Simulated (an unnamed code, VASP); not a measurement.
One calculation of O, two programs

INCAR

```
SYSTEM = O
PREC = Accurate
ENCUT = 600
EDIFF = 1E-6
ISMEAR = 0
SIGMA = 0.15
LREAL = .False.
LASPH = .True.
NELM = 120
ALGO = Normal
ISIF = 2
LWAVE = .False.
LCHARG = .False.
GGA = PS
NBANDS = 13
GGA_COMPAT = .False.
```

KPOINTS

```
regular mesh
0
Gamma
  22 22 22
  0 0 0
```

POSCAR

```
O
1.0
    0.0000000000      1.5770242505      4.5180743903
    1.5824310704      0.0000000000      4.5180743903
    1.5824310704      1.5770242505      0.0000000000
O
2
Direct
    0.0675080576      0.0675080576      0.9324919424
    0.9324919424      0.9324919424      0.0675080576
```

Input for the unnamed code:

```yaml
crystal:
  lattice:
    - [0.0, 1.5770242505, 4.5180743903]
    - [1.5824310704, 0.0, 4.5180743903]
    - [1.5824310704, 1.5770242505, 0.0]
  atoms:
    - { symbol: O, position: [0.0675080576, 0.0675080576, 0.9324919424] }
    - { symbol: O, position: [0.9324919424, 0.9324919424, 0.0675080576] }
basis:
  ecutwfc: 520.0
kpoints:
  mp_grid: { grid: [22, 22, 22] }
hamiltonian:
  xc: pbesol
scf:
  occupations: { method: gaussian, width: 0.15 }
output:
  forces: true
  stress: true
  eigenvalues: true
  write_density: true
  write_potential: true
  elf: true
  volumetric_format: npy
```

Change from the starting cell: volume 11.275 Å^3 an atom, stretch along c over the lengths across it, relative to the relaxed cell 1.0621.

Alike in both runs: task single point; functional PBEsol; k mesh 22 × 22 × 22; occupations gaussian, width 0.15 eV; no spin polarisation.

|  | VASP | unnamed code |
| --- | --- | --- |
| version | VASP 6.6.1 | unnamed code |
| potentials or method | VASP PAW PBE potentials, release 64 (O) | scalar-relativistic, plane waves, PAW |
| plane-wave cutoff (eV) | 600 | 520 |
| valence electrons in the cell | 12 | 12 |

VASP gave:

```
gap on the k mesh at the Fermi level (eV)                     : none
pressure (GPa)                                                : 6.3
traceless stress, the component that is largest in VASP (GPa) : -5.94
rms of the force components (eV/Å)                            : 0.063
```

Task: Estimate the unnamed code's values.

Result: gap on the k mesh at the Fermi level (eV): none; pressure (GPa): 3.0; traceless stress, the component that is largest in VASP (GPa): -13.12; rms of the force components (eV/Å): 0.678.

VASP's potentials were made for PBE, not for PBEsol. Atom by atom the forces differ by 0.741 eV/Å (rms over components). A gap of «none» marks a metal or a gap that the smearing closes. The functional is the same, so the differences come from potentials, cutoffs and numerics.

Noted on VASP's run: the standard files for N, O and F lose accuracy on very short bonds; spin is off for a triplet molecule.

Cost of the runs:

- unnamed code: 29 s of wall time on 1 thread of an Arm Neoverse V2, started by `dft run input.yaml --threads 1 --pin off --max-ram 2048MiB --backend cpu --events-out ev --progress --plain --runs-dir out`.

Each time is that of a single run on a shared host, so it is rough. A run may also have computed things that aren't shown. The unnamed code was a development build. These times show the scale of the cost.
